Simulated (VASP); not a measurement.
# AlNi3 (R-3m) in VASP: notebook, part 2 of 2

VASP 6.6.1.

**4. Single point, PBEsol (11.48 Å³/atom)**

This run uses another cell than the first one, of 11.48 Å³/atom.

INCAR

```
SYSTEM = AlNi3
  ALGO = Fast
  EDIFF = 1E-6
  ENCUT = 520
  GGA = PS
  ISIF = 2
  ISMEAR = 0
  LASPH = .TRUE.
  LCHARG = .TRUE.
  LELF = .TRUE.
  LREAL = .FALSE.
  LVHAR = .TRUE.
  LWAVE = .FALSE.
  NBANDS = 24
  NELM = 100
  PREC = Accurate
  SIGMA = 0.15
```

KPOINTS

```
k-points
0
G
  14 14 14
  0 0 0
```

POSCAR

```
AlNi3
1.0
    0.0694530974      2.8775298104      2.8775298104
    2.8775298104      0.0694530974      2.8775298104
    2.8775298104      2.8775298104      0.0694530974
Al Ni
1 3
Direct
    0.5000000000      0.5000000000      0.5000000000
    0.2500000000      0.2500000000      0.2500000000
    0.0000000000      0.0000000000      0.0000000000
    0.7500000000      0.7500000000      0.7500000000
```

Potentials or basis: VASP PAW PBE potentials, release 64 (Al, Ni).

Launch:

```
$ cat potpaw_PBE.64/Al/POTCAR potpaw_PBE.64/Ni/POTCAR > POTCAR
$ mpirun -np 1 vasp_std > vasp.out
```

OUTCAR:

```text
SYSTEM = AlNi3
   EDIFF = 1E-6
   ENCUT = 520
   GGA = PS
   ISIF = 2
   ISMEAR = 0
   LASPH = .TRUE.
   LREAL = .FALSE.
   NELM = 100
   PREC = Accurate

 ion  position               nearest neighbor table
   1  0.500  0.500  0.500-   2 2.44   2 2.44   2 2.44   4 2.44   4 2.44   4 2.44   4 2.52   2 2.52
                             3 2.84   3 2.84   3 2.84   3 2.84   3 2.84   3 2.84
   2  0.250  0.250  0.250-   3 2.44   3 2.44   3 2.44   1 2.44   1 2.44   1 2.44   3 2.52   1 2.52
                             4 2.84   4 2.84   4 2.84   4 2.84   4 2.84   4 2.84
   3  0.000  0.000  0.000-   4 2.44   4 2.44   4 2.44   2 2.44   2 2.44   2 2.44   4 2.52   2 2.52
                             1 2.84   1 2.84   1 2.84   1 2.84   1 2.84   1 2.84
   4  0.750  0.750  0.750-   1 2.44   1 2.44   1 2.44   3 2.44   3 2.44   3 2.44   3 2.52   1 2.52
                             2 2.84   2 2.84   2 2.84   2 2.84   2 2.84   2 2.84

  LATTYP: Found a trigonal (rhomboedric) cell.
 ALAT       =     4.0700343183
 COS(alpha) =     0.5239837337

  Lattice vectors:

 A1 = (   0.0694530974,   2.8775298104,   2.8775298104)
 A2 = (   2.8775298104,   0.0694530974,   2.8775298104)
 A3 = (   2.8775298104,   2.8775298104,   0.0694530974)

Analysis of symmetry for initial positions (statically):
=====================================================================
 Subroutine PRICEL returns:
 Original cell was already a primitive cell.

 Routine SETGRP: Setting up the symmetry group for a
 trigonal (rhombohedral) supercell.

 Subroutine GETGRP returns: Found 12 space group operations
 (whereof 12 operations were pure point group operations)
 out of a pool of 12 trial point group operations.

The static configuration has the point symmetry D_3d.

Analysis of symmetry for dynamics (positions and initial velocities):
=====================================================================
 Subroutine PRICEL returns:
 Original cell was already a primitive cell.

 Routine SETGRP: Setting up the symmetry group for a
 trigonal (rhombohedral) supercell.

 Subroutine GETGRP returns: Found 12 space group operations
 (whereof 12 operations were pure point group operations)
 out of a pool of 12 trial point group operations.

The dynamic configuration has the point symmetry D_3d.

 Subroutine INISYM returns: Found 12 space group operations
 (whereof 12 operations are pure point group operations),
 and found     1 'primitive' translations

----------------------------------------------------------------------------------------

                                     Primitive cell

  volume of cell :      45.9280

  direct lattice vectors                    reciprocal lattice vectors
     0.069453097  2.877529810  2.877529810    -0.180181024  0.175934603  0.175934603
     2.877529810  0.069453097  2.877529810     0.175934603 -0.180181024  0.175934603
     2.877529810  2.877529810  0.069453097     0.175934603  0.175934603 -0.180181024

  length of vectors
     4.070034318  4.070034318  4.070034318     0.307198910  0.307198910  0.307198910

  position of ions in fractional coordinates (direct lattice)
     0.500000000  0.500000000  0.500000000
[... 33 lines left out ...]
 ===========================================

 Found    288 irreducible k-points:

 Following reciprocal coordinates:
            Coordinates               Weight
  0.000000  0.000000  0.000000      1.000000
  0.071429 -0.000000 -0.000000      6.000000
  0.142857  0.000000 -0.000000      6.000000
  0.214286 -0.000000 -0.000000      6.000000
  0.285714  0.000000  0.000000      6.000000
  0.357143  0.000000  0.000000      6.000000
[... 16 lines left out ...]
  0.214286  0.142857 -0.000000     12.000000
  0.285714  0.142857 -0.000000     12.000000
 [... further k-points ...]
   k-points           NKPTS =    288   k-points in BZ     NKDIM =    288   number of bands    NBANDS=     24
   number of dos      NEDOS =    301   number of ions     NIONS =      4
   total plane-waves  NPLWV =  27000
   dimension x,y,z NGX =    30 NGY =   30 NGZ =   30
   dimension x,y,z NGXF=    60 NGYF=   60 NGZF=   60
   ions per type =               1   3
   NGX,Y,Z   is equivalent  to a cutoff of  12.25, 12.25, 12.25 a.u.
   NGXF,Y,Z  is equivalent  to a cutoff of  24.51, 24.51, 24.51 a.u.
 SYSTEM =  AlNi3
   PREC   = accura    normal or accurate (medium, high low for compatibility)
   ISTART =      0    job   : 0-new  1-cont  2-samecut
   ICHARG =      2    charge: 1-file 2-atom 10-const
   ISPIN  =      1    spin polarized calculation?
   LNONCOLLINEAR =      F non collinear calculations
   LSORBIT =      F    spin-orbit coupling
   LASPH  =      T    aspherical Exc in radial PAW
   ENCUT  =  520.0 eV  38.22 Ry    6.18 a.u.   7.57  7.57  7.57*2*pi/ulx,y,z
   NELM   =    100;   NELMIN=  2; NELMDL= -5     # of ELM steps
   EDIFF  = 0.1E-05   stopping-criterion for ELM
   LREAL  =      F    real-space projection
   EDIFFG = 0.1E-04   stopping-criterion for IOM
   NSW    =      0    number of steps for IOM
   IBRION =     -1    ionic relax: 0-MD 1-quasi-New 2-CG
   NFREE  =      0    steps in history (QN), initial steepest desc. (CG)
   ISIF   =      2    stress and relaxation
   ISYM   =      2    0-nonsym 1-usesym 2-fastsym
   POTIM  = 0.5000    time-step for ionic-motion
   TEBEG  =    0.0;   TEEND  =   0.0 temperature during run
   PSTRESS=    0.0 pullay stress
   NELECT =      33.0000    total number of electrons
   NUPDOWN=      -1.0000    fix difference up-down
   EMIN   =  10.00;   EMAX   =-10.00  energy-range for DOS
   EFERMI =   0.00;   METHOD = LEGACY
   ISMEAR =     0;   SIGMA  =   0.15  broadening in eV -4-tet -1-fermi 0-gaus
   EFERMI_NEDOS =   21; number of points for ismear=-14 and -15
   IALGO  =     68    algorithm
   IMIX   =      4    mixing-type and parameters
     AMIX     =   0.40;   BMIX     =  1.00
     AMIX_MAG =   1.60;   BMIX_MAG =  1.00
  volume/ion in A,a.u.               =      11.48        77.48
  Fermi-wavevector in a.u.,A,eV,Ry     =   1.466291  2.770889 29.252670  2.150011
  Thomas-Fermi vector in A             =   2.582046
   LORBIT       =      0    0 simple, 1 ext, 2 COOP (PROOUT), +10 PAW based schemes
   GGA     = PS    functional components
   LHFCALC =     F    Hartree Fock is set to
   AEXX    =    0.0000 exact exchange contribution
   IVDW    =     0    specifies the selected vdW correction
   LEPSILON=     F    determine dielectric tensor
   LRPA    =     F    only Hartree local field effects (RPA)
 non-spin polarized calculation
 RMM-DIIS sequential band-by-band and
 Gauss-broadening in eV      SIGMA  =   0.15
  energy-cutoff  :      520.00
  volume of cell :       45.93
 maximum number of plane-waves:      1267
   NGX = 15   NGY = 15   NGZ = 15

 number of electron      32.9999995 magnetization

 Free energy of the ion-electron system (eV)
  ---------------------------------------------------
  ext. energy  EPLUGINS =         0.00000000
  ---------------------------------------------------
  free energy    TOTEN  =       -23.99812828 eV

  energy without entropy =      -23.96502323  energy(sigma->0) =      -23.98157576

 E-fermi :   9.2124     XC(G=0): -12.7299

 val. band max:        9.2045614120   @ k =  -0.3571   0.5000   0.0714
 cond. band min:       9.2135504696   @ k =  -0.4286   0.2143   0.2143
 fundamental gap:      0.0089890576
 Fermi energy:         9.2124278396

 k-point     1 :       0.0000    0.0000    0.0000
  band No.  band energies     occupation
      1      -0.6892      2.00000
      2       5.8319      2.00000
      3       5.8319      2.00000
      4       5.8706      2.00000
      5       5.9501      2.00000
      6       5.9501      2.00000
[... 637 lines left out ...]
     23      16.7463      0.00000
     24      18.6123      0.00000

 [... further k-points ...]

------------------------ aborting loop because EDIFF is reached ----------------------------------------

  FORCE on cell =-STRESS in cart. coord.  units (eV):
  Direction    XX          YY          ZZ          XY          YZ          ZX
  --------------------------------------------------------------------------------------
  -------------------------------------------------------------------------------------
  Total       -2.2974191     -2.2974191     -2.2974191     -0.8453800     -0.8453800     -0.8453800
  in kB      -80.1444173    -80.1444173    -80.1444173    -29.4906951    -29.4906951    -29.4906951
  external PRESSURE =     -80.1444173 kB  Pullay stress =       0.0000000 kB

 VOLUME and BASIS-vectors are now :
 -----------------------------------------------------------------------------
  energy-cutoff  :      520.00
  volume of cell :       45.93
      direct lattice vectors                 reciprocal lattice vectors
     0.069453097  2.877529810  2.877529810    -0.180181024  0.175934603  0.175934603
     2.877529810  0.069453097  2.877529810     0.175934603 -0.180181024  0.175934603
     2.877529810  2.877529810  0.069453097     0.175934603  0.175934603 -0.180181024

 POSITION                                       TOTAL-FORCE (eV/Angst)
 -----------------------------------------------------------------------------------
      2.91226      2.91226      2.91226        -0.000000      0.000000      0.000000
      1.45613      1.45613      1.45613        -0.018651     -0.018651     -0.018651
      0.00000      0.00000      0.00000        -0.000000      0.000000      0.000000
      4.36838      4.36838      4.36838         0.018651      0.018651      0.018651
 -----------------------------------------------------------------------------------
    total drift:                                0.000000     -0.000000      0.000000

  FREE ENERGIE OF THE ION-ELECTRON SYSTEM (eV)
  ---------------------------------------------------
  free  energy   TOTEN  =       -23.9981282845 eV

  energy  without entropy=      -23.9650232292  energy(sigma->0) =      -23.98157576
```

OSZICAR:

```text
N       E                     dE             d eps       ncg     rms          rms(c)
DAV:   1     0.184542440811E+03    0.18454E+03   -0.14227E+04 13960   0.173E+03
DAV:   2    -0.191733454107E+02   -0.20372E+03   -0.19189E+03 13864   0.318E+02
DAV:   3    -0.278441191402E+02   -0.86708E+01   -0.82592E+01 16704   0.906E+01
DAV:   4    -0.279731702699E+02   -0.12905E+00   -0.12897E+00 16744   0.962E+00
DAV:   5    -0.279774472215E+02   -0.42770E-02   -0.42768E-02 17704   0.160E+00    0.188E+01
RMM:   6    -0.280898226085E+02   -0.11238E+00   -0.42929E+01 15061   0.766E+01    0.192E+01
RMM:   7    -0.241315910851E+02    0.39582E+01   -0.12065E+01 13983   0.430E+01    0.498E+00
RMM:   8    -0.244197753504E+02   -0.28818E+00   -0.70279E-01 14829   0.909E+00    0.743E+00
RMM:   9    -0.240167846834E+02    0.40299E+00   -0.27412E-01 14747   0.614E+00    0.887E-01
RMM:  10    -0.240003910290E+02    0.16394E-01   -0.38262E-02 14592   0.156E+00    0.557E-01
RMM:  11    -0.239979835063E+02    0.24075E-02   -0.10068E-02 16452   0.104E+00    0.168E-01
RMM:  12    -0.239982881092E+02   -0.30460E-03   -0.24781E-03 16303   0.497E-01    0.176E-01
RMM:  13    -0.239981000660E+02    0.18804E-03   -0.98929E-04 16561   0.303E-01    0.359E-02
RMM:  14    -0.239981231857E+02   -0.23120E-04   -0.30859E-04 18506   0.117E-01    0.122E-02
RMM:  15    -0.239981277517E+02   -0.45660E-05   -0.55841E-05 19108   0.462E-02    0.659E-03
RMM:  16    -0.239981282845E+02   -0.53272E-06   -0.56399E-06 12666   0.171E-02
   1 F= -.23998128E+02 E0= -.23981576E+02  d E =-.331051E-01
```

It took 3.4 min on 1 thread of Oxide Virtual Turin-like, shared host; peak memory 0.34 GiB.

What came out:

```
Free energy            : -23.9981 eV
Pressure               : -8.0 GPa
Largest force          : 0.032 eV/Å
Band gap on the k mesh : zero (an odd number of electrons rules out a gap without spin polarisation)
```

Forces in eV/Å, atoms in the order of the input:
```
Al   0.000  0.000  0.000
Ni  -0.019 -0.019 -0.019
Ni   0.000  0.000  0.000
Ni   0.019  0.019  0.019
```

Caveat: the cell stands under tension; the PAW data sets were made with another functional, which shifts forces and pressure a little. Spin polarisation is off, so any magnetic state and its effect on volume and gap are missing.

**5. Single point, PBEsol (11.48 Å³/atom)**

This run uses another cell than the first one, of 11.48 Å³/atom.

INCAR

```
SYSTEM = AlNi3
PREC = Accurate
ENCUT = 520
EDIFF = 1E-7
ISMEAR = 0
SIGMA = 0.15
LREAL = .FALSE.
LASPH = .TRUE.
NELM = 60
ALGO = Fast
ISIF = 2
LWAVE = .FALSE.
LCHARG = .FALSE.
GGA = PS
NBANDS = 24
```

KPOINTS

```
regular mesh
0
G
  14 14 14
  0 0 0
```

POSCAR

```
AlNi3
1.0
   -0.0684734296      2.8085614284      2.8085614284
    2.8085614284     -0.0684734296      2.8085614284
    2.8085614284      2.8085614284     -0.0684734296
Al Ni
1 3
Direct
    0.5000000000      0.5000000000      0.5000000000
    0.2500000000      0.2500000000      0.2500000000
    0.0000000000      0.0000000000      0.0000000000
    0.7500000000      0.7500000000      0.7500000000
```

Launch:

```
$ cat potpaw_PBE.64/Al/POTCAR potpaw_PBE.64/Ni/POTCAR > POTCAR
$ mpirun -np 1 vasp_std > vasp.out
```

It took 4 min on 1 thread of Oxide Virtual Turin-like, shared host; peak memory 0.34 GiB.

The run converged. Its results:

| Quantity | Value |
| --- | --- |
| Free energy | -23.9952 eV |
| Pressure | -8.0 GPa |
| Largest force | 0.040 eV/Å |
| Band gap on the k mesh | zero (an odd number of electrons rules out a gap without spin polarisation) |

Forces in eV/Å, atoms in the order of the input:
```
Al   0.000  0.000  0.000
Ni   0.023  0.023  0.023
Ni   0.000  0.000  0.000
Ni  -0.023 -0.023 -0.023
```

Stress tensor (GPa, compression positive):
```
-7.96  3.39  3.39
 3.39 -7.96  3.39
 3.39  3.39 -7.96
```

Levels at points of the mesh, in eV from the Fermi level:
| k point | band 12 | band 13 | band 14 | band 15 | band 16 | band 17 | band 18 | band 19 | band 20 | band 21 |
| --- | --- | --- | --- | --- | --- | --- | --- | --- | --- | --- |
| (0.00, 0.00, 0.00) | -0.82 | -0.53 | -0.53 | -0.48 | -0.48 | 5.16 | 5.16 | 5.51 | 5.63 | 5.63 |
| (0.50, 0.00, 0.00) | -1.60 | -0.63 | -0.55 | -0.48 | -0.43 | -0.14 | 4.26 | 4.30 | 4.64 | 4.69 |
| (0.50, 0.50, 0.00) | -1.00 | -0.94 | -0.71 | -0.56 | -0.38 | -0.35 | -0.30 | -0.05 | 3.96 | 4.53 |
| (0.50, 0.50, 0.50) | -1.65 | -0.66 | -0.66 | -0.43 | -0.43 | -0.14 | 4.03 | 4.03 | 4.44 | 4.44 |

Caveat: the cell stands under tension; the PAW data sets were made with another functional, which shifts forces and pressure a little. Spin polarisation is off, so any magnetic state and its effect on volume and gap are missing.

**6. The runs side by side**

| cell | further INCAR settings | gap on the mesh (eV) | pressure (GPa) | largest force (eV/Å) |
| --- | --- | --- | --- | --- |
| a = 3.897 Å, angles 58.4°, 4 atoms | ALGO = Fast; EDIFF = 1e-07; NBANDS = 24 | none | 20.6 | 0.06 |
| a = 3.804 Å, angles 61.6°, 4 atoms | ALGO = Fast; EDIFF = 1e-06; NBANDS = 24 | none | 20.6 | 0.07 |
| a = 4.070 Å, angles 58.4°, 4 atoms | ALGO = Fast; EDIFF = 1e-06; NBANDS = 24 | none | -8.0 | 0.03 |
| a = 3.972 Å, angles 61.6°, 4 atoms | ALGO = Fast; EDIFF = 1e-07; NBANDS = 24 | none | -8.0 | 0.04 |

Alike in all rows: task single point; level PBEsol; potentials or basis VASP PAW PBE potentials, release 64 (Al, Ni); no spin polarisation; k mesh 14 × 14 × 14; cutoff (eV) 520; smearing gaussian 0.15 eV.

Caveats: the PAW data sets were made with another functional, which shifts forces and pressure a little; the cell stands under pressure (at least some runs); the cell stands under tension (at least some runs).

Absolute energies hang on the potentials; compare differences alone.
